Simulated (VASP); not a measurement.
A run of VASP 6.6.1 is set up as follows.

The input INCAR:

```
  PREC = Accurate
  ENCUT = 520
  EDIFF = 1E-6
  ISMEAR = 0
  SIGMA = 0.1
  LREAL = False
  LASPH = True
  NELM = 150
  ALGO = Normal
  ISIF = 2
  LWAVE = False
  LCHARG = False
  ISPIN = 2
  MAGMOM = 0 0 0 0 0 0 0 0 0 0 0 0 1
  LORBIT = 11
  LMAXMIX = 4
  LDIPOL = True
  IDIPOL = 3
  DIPOL = 0.5 0.5 0.298
  GGA = PE
  NBANDS = 76
  KPAR = 4
```

KPOINTS

```
Automatic mesh
0
Gamma
  5 5 1
```

Contents of POSCAR:

```
HPt12
1.0
    5.6145835605      0.0000000000      0.0000000000
    0.0000000000      5.6145835605      0.0000000000
    0.0000000000      0.0000000000     20.8516597862
Pt H
12 1
Direct
    0.2500000000      0.2500000000      0.1918312519
    0.2500000000      0.7500000000      0.1918312519
    0.7500000000      0.2500000000      0.1918312519
    0.7500000000      0.7500000000      0.1918312519
    0.0000000000      0.0000000000      0.2842219789
    0.0000000000      0.5000000000      0.2842219789
    0.5000000000      0.0000000000      0.2842219789
    0.5000000000      0.5000000000      0.2842219789
    0.2500000000      0.2500000000      0.3765484315
    0.2500000000      0.7500000000      0.3765484315
    0.7500000000      0.2500000000      0.3765484315
    0.7500000000      0.7500000000      0.3765484315
    0.2500000000      0.2500000000      0.4643112292
```

Potentials or basis: VASP PAW PBE potentials, release 64 (Pt, H).

The run is started by

```bash
$ cat potpaw_PBE.64/Pt/POTCAR potpaw_PBE.64/H/POTCAR > POTCAR
$ mpirun -np 4 vasp_std > vasp.out
```

(1) What does it give for the net moment?

(2) Estimate the largest force.

## Answers

(1) 0.00 μB per cell.

(2) 3.012 eV/Å.

Run time: the PBE single point behind this (13 atoms in its input) took 17 min of wall time on 4 MPI ranks of virtual AMD Turin. The host was shared, so the time is rough.
